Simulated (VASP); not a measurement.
Wanted: the native input for a VASP 6.6.1 run.

```
Task                   : single point
Functional             : PBEsol
Dispersion             : D4
Potentials or basis    : VASP PAW PBE potentials, release 64 (Se, Pt)
Cutoff                 : 400 eV
k mesh                 : 12 × 12 × 1
Occupations            : gaussian, width 0.03 eV
Spin                   : no spin polarisation
Dipole correction      : yes
Further INCAR settings : ALGO = Normal; EDIFF = 1e-06; NBANDS = 18; NELMDL = -8
```

The structure of PtSe2 lies in POSCAR:

```
PtSe2
1.0
    3.7300000000      0.0000000000      0.0000000000
   -1.8650000000      3.2302747561      0.0000000000
    0.0000000000      0.0000000000     16.6200000000
Se Pt
2 1
Direct
    0.3333330000      0.6666670000      0.4211793020
    0.6666670000      0.3333330000      0.5788206980
    0.0000000000      0.0000000000      0.5000000000
```

These files were run (other wordings do the same):

INCAR

```
SYSTEM = PtSe2
PREC     = Accurate       ! precision mode
ENCUT    = 400            ! plane-wave cutoff, eV
EDIFF    = 1E-6           ! SCF threshold, eV
ISMEAR   = 0              ! smearing method
SIGMA    = 0.03           ! smearing width, eV
LREAL    = .FALSE.        ! projectors in reciprocal space
LASPH    = .TRUE.         ! aspherical terms in the spheres
NELM     = 120            ! most SCF steps
ALGO     = Normal         ! electronic algorithm
ISIF     = 2              ! what is computed and relaxed
LWAVE    = .FALSE.        ! write WAVECAR
LCHARG   = .FALSE.        ! write CHGCAR
LDIPOL   = .TRUE.       
IDIPOL   = 3            
DIPOL    = 0.5 0.5 0.500
GGA      = PS             ! functional
IVDW     = 13             ! dispersion correction
NBANDS   = 18             ! bands
GGA_COMPAT= .FALSE.      
NELMDL   = -8
```

KPOINTS

```
Automatic mesh
0
G
  12 12 1
  0 0 0
```

Potentials or basis: VASP PAW PBE potentials, release 64 (Se, Pt).

Launch:

```console
$ cat potpaw_PBE.64/Se/POTCAR potpaw_PBE.64/Pt/POTCAR > POTCAR
$ mpirun -np 1 vasp_std > vasp.out
```

It gave:

```yaml
Largest_force: 0.394 eV/Å
Band_gap_on_the_k_mesh: 1.37 eV (least direct gap 1.59 eV)
Dispersion_energy_per_atom: -0.162 eV
```

Caveat: the PAW data sets were made with another functional, which shifts forces and pressure a little; spin-orbit coupling is left out, which moves the levels of the heavy elements.

Wall time 56 s on 1 thread of Intel(R) Xeon(R) Processor (Emerald Rapids) (shared host), peak memory 0.25 GiB.
